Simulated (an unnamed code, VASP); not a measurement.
## Pb: VASP beside the unnamed code

INCAR

```
SYSTEM = Pb
ALGO = Normal ; EDIFF = 1E-7
ENCUT = 520 ; ISIF = 2
ISMEAR = -1 ; LASPH = .True.
LCHARG = .False. ; LREAL = .False.
LWAVE = .False. ; NBANDS = 21
NELM = 100 ; PREC = Accurate
SIGMA = 0.05
```

Contents of KPOINTS:

```
k-points
0
Gamma
  8 8 8
  0 0 0
```

File POSCAR:

```
Pb
1.0
    0.0000000000      3.5421700572      3.4390000555
    3.5421700572      0.0000000000      3.4390000555
    3.5421700572      3.5421700572      0.0000000000
Pb
2
Direct
    0.0000000000      0.0000000000      0.0000000000
    0.2500000000      0.2500000000      0.2500000000
```

Input for the unnamed code:

```yaml
crystal:
  lattice:
    - [0.0, 3.5421700572, 3.4390000555]
    - [3.5421700572, 0.0, 3.4390000555]
    - [3.5421700572, 3.5421700572, 0.0]
  atoms:
    - { symbol: Pb, position: [0.0, 0.0, 0.0] }
    - { symbol: Pb, position: [0.25, 0.25, 0.25] }
kpoints:
  mp_grid: { grid: [8, 8, 8] }
  band_path:
    path:
      - [0.0, 0.0, 0.0]
      - [0.0, 0.5, 0.5]
      - [0.25, 0.75, 0.5]
      - [0.0, 0.5, 0.0]
      - [0.0, 0.0, 0.0]
      - [0.5, 0.5, 0.0]
      - [0.3826125, 0.6173875, 0.0]
      - [-0.3826125, 0.3826125, 0.0]
      - [0.0, 0.0, 0.0]
    npoints: 5
scf:
  occupations: { method: fermi_dirac, width: 0.05 }
hamiltonian:
  xc: lda
  pseudopotentials: { kind: all_electron, lapw: { basis_error: 0.00025 } }
output:
  forces: true
  stress: true
  eigenvalues: true
```

Change from the starting cell: equal xx and yy strain of +3 %.

Alike in both runs: task single point; functional LDA; k mesh 8 × 8 × 8; occupations fermi-dirac, width 0.05 eV; no spin polarisation.

|  | VASP | unnamed code |
| --- | --- | --- |
| version | VASP 6.6.1 | unnamed code |
| potentials or method | VASP PAW LDA potentials, release 64 (Pb_d), cutoff 520 eV | all-electron LAPW, scalar-relativistic |

```csv
,VASP,unnamed code,unnamed code less VASP
pressure (GPa),-2.3,-2.3,0.00
"traceless stress, the component that is largest in VASP (GPa)",0.27,0.27,0.000
```

LDA's correlation is that of Perdew and Zunger in VASP and of Perdew and Wang (1992) in the unnamed code. The unnamed code ran all-electron here, and VASP with PAW potentials.

Neither program's run includes spin-orbit coupling.

How long it took:

|  | VASP | unnamed code |
| --- | --- | --- |
| wall time | not given | 29 s |
| run on | 1 core | 1 thread |
| processor | Intel Xeon 8259CL | Intel Xeon Platinum 8488C (Sapphire Rapids) |
| launch command | `mpirun -np 1 vasp_std > vasp.out` | `dft run input.yaml --threads 1 --pin off --max-ram 3072MiB --backend cpu --events-out ev --progress --plain --runs-dir out` |

Each time is that of a single run on a host shared with other jobs, which can slow it. A run may also have computed things that aren't shown. The unnamed code was a development build.
